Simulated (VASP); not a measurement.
Write the native input for VASP 6.6.1 that does the following.

```yaml
Task: single point
Functional: PBEsol
Potentials_or_basis: VASP PAW PBE potentials, release 64 (Rb_sv)
Cutoff: 520 eV
k_mesh: 12 × 12 × 12
Occupations: gaussian, width 0.15 eV
Spin: no spin polarisation
Dipole_correction: no
Further_INCAR_settings: ALGO = Fast; EDIFF = 1e-07; NBANDS = 10
```

The structure of Rb lies in POSCAR:

```
Rb
1.0
    0.0000000000      3.5306881299      3.6944829400
    3.5306881299      0.0000000000      3.6944829400
    3.5306881299      3.5306881299      0.0000000000
Rb
1
Direct
    0.0000000000      0.0000000000      0.0000000000
```

This cell differs from its parent crystal: strain -0.030 along x and y, +0.015 along z.

The input as run:

INCAR

```
  PREC = Accurate
  ENCUT = 520
  EDIFF = 1E-7
  ISMEAR = 0
  SIGMA = 0.15
  LREAL = F
  LASPH = T
  NELM = 100
  ALGO = Fast
  ISIF = 2
  LWAVE = F
  LCHARG = T
  GGA = PS
  LELF = T
  LVHAR = T
  NBANDS = 10
```

KPOINTS

```
regular mesh
0
Gamma
  12 12 12
```

Potentials or basis: VASP PAW PBE potentials, release 64 (Rb_sv).

Launch:

```console
$ cat potpaw_PBE.64/Rb_sv/POTCAR > POTCAR
$ mpirun -np 1 vasp_std > vasp.out
```

It gave:

```yaml
Pressure: -0.2 GPa
Band_gap_on_the_k_mesh: zero (an odd number of electrons rules out a gap without spin polarisation)
```

Caveat: the cell differs from its parent crystal (strain -0.030 along x and y, +0.015 along z); the PAW data sets were made with another functional, which shifts forces and pressure a little.

Wall time 2.4 min on 1 thread of Intel(R) Xeon(R) Platinum 8488C (Sapphire Rapids) (shared host), peak memory 0.33 GiB.
